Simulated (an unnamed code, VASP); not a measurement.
**Ga2SnO2 in VASP and in the unnamed code**

Contents of INCAR:

```
ALGO     = Normal         # electronic algorithm
EDIFF    = 1E-6           # SCF threshold, eV
EDIFFG   = -0.04          # ionic threshold
ENCUT    = 600            # plane-wave cutoff, eV
GGA      = PE             # functional
IBRION   = 2              # ionic algorithm
ISIF     = 3              # what is computed and relaxed
ISMEAR   = 0              # smearing method
LASPH    = T              # aspherical terms in the spheres
LCHARG   = F              # write CHGCAR
LREAL    = F              # projectors in reciprocal space
LWAVE    = F              # write WAVECAR
NELM     = 60             # most SCF steps
NSW      = 90             # ionic steps
PREC     = Accurate       # precision mode
SIGMA    = 0.1            # smearing width, eV
```

The input KPOINTS:

```
k-points
0
Gamma
  6 6 4
```

The input POSCAR:

```
Ga2SnO2
1.0
    3.6748432700      0.0000000000      0.0000000000
    0.0000000000      3.6748432700      0.0000000000
    0.0000000000      0.0000000000      7.1544374700
Ga Sn O
2 1 2
Direct
    0.5000000000      0.5000000000      0.2949224600
    0.5000000000      0.5000000000      0.7050775400
    0.0000000000      0.0000000000      0.0000000000
    0.0000000000      0.0000000000      0.7587220300
    0.0000000000      0.0000000000      0.2412779700
```

Input for the unnamed code:

```yaml
crystal:
  lattice:
    - [3.67484327, 0.0, 0.0]
    - [0.0, 3.67484327, 0.0]
    - [0.0, 0.0, 7.15443747]
  atoms:
    - { symbol: Ga, position: [0.5, 0.5, 0.29492246] }
    - { symbol: Ga, position: [0.5, 0.5, 0.70507754] }
    - { symbol: Sn, position: [0.0, 0.0, 0.0] }
    - { symbol: O, position: [0.0, 0.0, 0.75872203] }
    - { symbol: O, position: [0.0, 0.0, 0.24127797] }
basis:
  ecutwfc: 420
kpoints:
  mp_grid: { grid: [6, 6, 4] }
hamiltonian:
  xc: pbe
scf:
  occupations: { method: gaussian, width: 0.1 }
  lower_state_search: "off"
output:
  forces: true
  stress: true
  eigenvalues: true
relax:
  adjacent_minimum: "off"
  f_tol: 0.04
  max_steps: 70
  cell: { stress_tol: 0.4 }
```

Alike in both runs: task relaxation of cell and atoms; functional PBE; k mesh 6 × 6 × 4; occupations gaussian, width 0.1 eV; no spin polarisation.

|  | VASP | unnamed code |
| --- | --- | --- |
| version | VASP 6.6.1 | unnamed code |
| potentials or method | VASP PAW PBE potentials, release 64 (Ga_d, Sn_d, O), cutoff 600 eV | scalar-relativistic, plane waves, PAW |
| valence electrons in the cell | 52 | 52 |

|  | VASP | unnamed code | unnamed code less VASP |
| --- | --- | --- | --- |
| gap on the k mesh at the Fermi level, each at its own relaxed structure (eV) | none | none | - |
| relaxed volume (Å³/atom) | 15.67 | 15.67 | -0.002 |
| relaxed cell length with the largest relative difference (Å) | 8.791 | 8.868 | +0.0768 |

A gap of «none» marks a metal or a gap that the smearing closes.

Noted on VASP's run: the volume moved by over 15 %.

Cost of the runs:

- unnamed code: 94 s of wall time on 1 thread of an Arm Neoverse V1, started by `dft run input.yaml --threads 1 --pin off --max-ram 2560MiB --backend cpu --events-out ev --progress --plain --runs-dir out`.

Each time is that of a single run on a shared host, so it is rough. The unnamed code's time covers its whole relaxation, of 14 steps. The unnamed code was a development build.
